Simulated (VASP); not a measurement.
Here is a VASP 6.6.1 calculation.

The input POSCAR:

```
LiSnAs
1.0
    0.0066780900      3.1487915100      3.2017258200
    3.1771290700      0.0123119700      3.1960919400
    3.1773969200      3.1434264800      0.0120441200
Sn As Li
1 1 1
Direct
    0.9354180000      0.9578960000      0.0787440000
    0.7843830000      0.7642710000      0.7367060000
    0.4238710000      0.4326990000      0.6192420000
```

File INCAR.step1:

```
PREC = Accurate
ENCUT = 520
ISMEAR = -1
SIGMA = 0.1
LREAL = F
LASPH = T
NELM = 100
NBANDS = 18
GGA = PE
ALGO = Normal
EDIFF = 1E-4
LWAVE = T
LCHARG = F
```

The input INCAR.step2:

```
PREC = Accurate
ENCUT = 520
EDIFF = 1E-6
ISMEAR = -1
SIGMA = 0.1
LREAL = F
LASPH = T
NELM = 100
ALGO = Normal
ISIF = 2
LWAVE = F
LCHARG = F
METAGGA = R2SCAN
LMIXTAU = T
NBANDS = 18
ISTART = 1
```

File KPOINTS:

```
Automatic mesh
0
Gamma
  5 5 5
  0.5 0.5 0.5
```

Potentials or basis: VASP PAW PBE potentials, release 64 (Sn_d, As, Li_sv).

Command:

```sh
$ cat potpaw_PBE.64/Sn_d/POTCAR potpaw_PBE.64/As/POTCAR potpaw_PBE.64/Li_sv/POTCAR > POTCAR
$ cp INCAR.step1 INCAR
$ mpirun -np 1 vasp_std > vasp.out
$ cp INCAR.step2 INCAR
$ mpirun -np 1 vasp_std > vasp.out
```

(1) What does it give for the largest force?

(2) Predict the band gap on the k mesh.

Results:

(1) 2.217 eV/Å.

(2) zero (bands 11 and 12 overlap by 1.15 eV).

Caveat: the PAW data sets were made with another functional, which shifts forces and pressure a little; spin-orbit coupling is left out, which moves the levels of the heavy elements.

Time and hardware: the r2SCAN single point behind this (3 atoms in its input) needed 2.6 min of wall time on one MPI rank of Intel Xeon 6975P-C (Granite Rapids). The host was shared with other jobs, which can slow a run.
